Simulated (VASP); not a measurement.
# LiCl (Fm-3m) in VASP: a series of runs, part 2 of 2

VASP 6.6.1. The steps go on from the part before.

### 5 Single point, PBEsol

INCAR

```
ALGO = Normal
EDIFF = 1E-6
ENCUT = 750
GGA = PS
GGA_COMPAT = False
ISIF = 2
ISMEAR = 0
LASPH = True
LCHARG = True
LELF = True
LREAL = False
LVHAR = True
LWAVE = False
NBANDS = 12
NELM = 120
PREC = Accurate
SIGMA = 0.02
```

KPOINTS

```
k-points
0
Gamma
  8 8 8
```

POSCAR

```
LiCl
1.0
    0.0000000000      2.5331095504      2.5331095504
    2.5331095504      0.0000000000      2.5331095504
    2.5331095504      2.5331095504      0.0000000000
Li Cl
1 1
Direct
    0.0000000000      0.0000000000      0.0000000000
    0.5000000000      0.5000000000      0.5000000000
```

Potentials or basis: VASP PAW PBE potentials, release 64 (Li_sv, Cl).

Launch:

```
> cat potpaw_PBE.64/Li_sv/POTCAR potpaw_PBE.64/Cl/POTCAR > POTCAR
> mpirun -np 1 vasp_std > vasp.out
```

OUTCAR:

```text
EDIFF = 1E-6
   ENCUT = 750
   GGA = PS
   ISIF = 2
   ISMEAR = 0
   LASPH = True
   LREAL = False
   NELM = 120
   PREC = Accurate

 ion  position               nearest neighbor table
   1  0.000  0.000  0.000-   2 2.53   2 2.53   2 2.53   2 2.53   2 2.53   2 2.53
   2  0.500  0.500  0.500-   1 2.53   1 2.53   1 2.53   1 2.53   1 2.53   1 2.53

  LATTYP: Found a face centered cubic cell.
 ALAT       =     5.0662191008

  Lattice vectors:

 A1 = (   0.0000000000,   2.5331095504,   2.5331095504)
 A2 = (   2.5331095504,   0.0000000000,   2.5331095504)
 A3 = (   2.5331095504,   2.5331095504,   0.0000000000)

Analysis of symmetry for initial positions (statically):
=====================================================================
 Subroutine PRICEL returns:
 Original cell was already a primitive cell.

 Routine SETGRP: Setting up the symmetry group for a
 face centered cubic supercell.

 Subroutine GETGRP returns: Found 48 space group operations
 (whereof 48 operations were pure point group operations)
 out of a pool of 48 trial point group operations.

The static configuration has the point symmetry O_h .

Analysis of symmetry for dynamics (positions and initial velocities):
=====================================================================
 Subroutine PRICEL returns:
 Original cell was already a primitive cell.

 Routine SETGRP: Setting up the symmetry group for a
 face centered cubic supercell.

 Subroutine GETGRP returns: Found 48 space group operations
 (whereof 48 operations were pure point group operations)
 out of a pool of 48 trial point group operations.

The dynamic configuration has the point symmetry O_h .

 Subroutine INISYM returns: Found 48 space group operations
 (whereof 48 operations are pure point group operations),
 and found     1 'primitive' translations

----------------------------------------------------------------------------------------

                                     Primitive cell

  volume of cell :      32.5081
[... 118 lines left out ...]
   LEPSILON=     F    determine dielectric tensor
   LRPA    =     F    only Hartree local field effects (RPA)
 non-spin polarized calculation
 Gauss-broadening in eV      SIGMA  =   0.02
  energy-cutoff  :      750.00
  volume of cell :       32.51
 maximum number of plane-waves:      1540
   NGX = 15   NGY = 15   NGZ = 15

 number of electron      10.0000000 magnetization

 Free energy of the ion-electron system (eV)
  ---------------------------------------------------
  ext. energy  EPLUGINS =         0.00000000
  ---------------------------------------------------
  free energy    TOTEN  =        -7.63791378 eV

  energy without entropy =       -7.63791378  energy(sigma->0) =       -7.63791378

 E-fermi :   0.9455     XC(G=0):  -9.0740

 val. band max:        0.8198541198   @ k =   0.0000   0.0000   0.0000
 cond. band min:       7.1650917391   @ k =   0.0000   0.0000   0.0000
 fundamental gap:      6.3452376193
 Fermi energy:         0.9454720004

 k-point     1 :       0.0000    0.0000    0.0000
  band No.  band energies     occupation
      1     -41.9239      2.00000
      2     -12.7102      2.00000
      3       0.8199      2.00000
      4       0.8199      2.00000
      5       0.8199      2.00000
      6       7.1651      0.00000
      7      12.6612      0.00000
      8      12.6612      0.00000
      9      12.6612      0.00000
     10      15.4527      0.00000
     11      15.4529      0.00000
     12      15.4861      0.00000
[... 331 lines left out ...]
 k-point    24 :      -0.3750    0.2500    0.1250
  band No.  band energies     occupation
      1     -41.9197      2.00000
      2     -11.9469      2.00000
      3      -1.9287      2.00000
      4      -0.6062      2.00000
      5       0.1886      2.00000
      6       8.9396      0.00000
      7      10.0867      0.00000
      8      11.3513      0.00000
      9      12.6719      0.00000
     10      16.4158      0.00000
     11      17.0980      0.00000
     12      19.2165      0.00000

 [... further k-points ...]

------------------------ aborting loop because EDIFF is reached ----------------------------------------

  FORCE on cell =-STRESS in cart. coord.  units (eV):
  Direction    XX          YY          ZZ          XY          YZ          ZX
  --------------------------------------------------------------------------------------
  -------------------------------------------------------------------------------------
  Total       -0.0202226     -0.0202226     -0.0202226      0.0000000      0.0000000     -0.0000000
  in kB       -0.9966803     -0.9966803     -0.9966803      0.0000000      0.0000000     -0.0000000
  external PRESSURE =      -0.9966803 kB  Pullay stress =       0.0000000 kB

 VOLUME and BASIS-vectors are now :
 -----------------------------------------------------------------------------
  energy-cutoff  :      750.00
  volume of cell :       32.51
      direct lattice vectors                 reciprocal lattice vectors
     0.000000000  2.533109550  2.533109550    -0.197385857  0.197385857  0.197385857
     2.533109550  0.000000000  2.533109550     0.197385857 -0.197385857  0.197385857
     2.533109550  2.533109550  0.000000000     0.197385857  0.197385857 -0.197385857

 POSITION                                       TOTAL-FORCE (eV/Angst)
 -----------------------------------------------------------------------------------
      0.00000      0.00000      0.00000         0.000000     -0.000000     -0.000000
      2.53311      2.53311      2.53311        -0.000000      0.000000      0.000000
 -----------------------------------------------------------------------------------
    total drift:                               -0.000000     -0.000000      0.000000

  FREE ENERGIE OF THE ION-ELECTRON SYSTEM (eV)
  ---------------------------------------------------
  free  energy   TOTEN  =        -7.6379137845 eV

  energy  without entropy=       -7.6379137845  energy(sigma->0) =       -7.63791378
```

OSZICAR:

```text
N       E                     dE             d eps       ncg     rms          rms(c)
DAV:   1     0.464439950275E+02    0.46444E+02   -0.51957E+03   696   0.102E+03
DAV:   2    -0.474413512653E+01   -0.51188E+02   -0.48383E+02   892   0.159E+02
DAV:   3    -0.759869131044E+01   -0.28546E+01   -0.28430E+01   900   0.381E+01
DAV:   4    -0.768951527395E+01   -0.90824E-01   -0.90737E-01   972   0.665E+00
DAV:   5    -0.769048327726E+01   -0.96800E-03   -0.96797E-03   920   0.662E-01    0.235E+00
DAV:   6    -0.763831054708E+01    0.52173E-01   -0.10118E-01   888   0.150E+00    0.159E+00
DAV:   7    -0.763623583988E+01    0.20747E-02   -0.33122E-02  1068   0.984E-01    0.754E-01
DAV:   8    -0.763790243243E+01   -0.16666E-02   -0.33237E-03   848   0.413E-01    0.105E-01
DAV:   9    -0.763788854680E+01    0.13886E-04   -0.12697E-04   900   0.823E-02    0.342E-02
DAV:  10    -0.763791316414E+01   -0.24617E-04   -0.40101E-05   812   0.457E-02    0.241E-02
DAV:  11    -0.763791378447E+01   -0.62033E-06   -0.45901E-06   876   0.139E-02
   1 F= -.76379138E+01 E0= -.76379138E+01  d E =-.488821E-21
```

Run time: 12 s. Hardware: 1 thread of Intel Xeon Platinum 8259CL at 2.50GHz (Skylake/Cascade Lake), shared host; peak memory 0.17 GiB.

Results:

```yaml
Free_energy: -7.6379 eV
Pressure: -0.1 GPa
Band_gap_on_the_k_mesh: 6.35 eV, direct
```

Levels at points of the mesh, in eV from the valence-band top:
```csv
k point,band 2,band 3,band 4,band 5,band 6,band 7,band 8,band 9
"(0.00, 0.00, 0.00)",-13.53,0.00,0.00,0.00,6.35,11.84,11.84,11.84
"(0.50, 0.00, 0.00)",-12.90,-3.03,-0.28,-0.28,6.60,9.41,9.41,13.20
"(0.50, 0.50, 0.00)",-12.62,-3.14,-1.20,-1.20,7.84,8.03,12.59,14.27
```

Caveat: the PAW data sets were made with another functional, which shifts forces and pressure a little. A k mesh can miss the band edges.

### 6 Overview

| task | cell | k mesh | cutoff (eV) | smearing | gap on the mesh (eV) | pressure (GPa) |
| --- | --- | --- | --- | --- | --- | --- |
| single point | a = 3.582 Å, angles 60.0°, 2 atoms | 8 × 8 × 8 | 520 | gaussian 0.02 eV | 6.35 | - |
| relaxation of cell and atoms | relaxed from a = 3.810 Å, angles 60.0°, 2 atoms | 8 × 8 × 8 | 600 | gaussian 0.02 eV | 6.37 | 0.0 |
| single point | a = 3.810 Å, angles 60.0°, 2 atoms | 6 × 6 × 6 | 750 | gaussian 0.1 eV | 5.39 | -4.4 |
| single point | a = 3.582 Å, angles 60.0°, 2 atoms | 8 × 8 × 8 | 750 | gaussian 0.02 eV | 6.35 | -0.1 |

Alike in all rows: level PBEsol; potentials or basis VASP PAW PBE potentials, release 64 (Li_sv, Cl); no spin polarisation.

Caveats: the PAW data sets were made with another functional, which shifts forces and pressure a little; the cutoff is under 1.25 times the usual one of these potentials, so pressure, stress and relaxed cells hold a basis-set (Pulay) error (some runs).

Absolute energies hang on the potentials; compare differences alone.
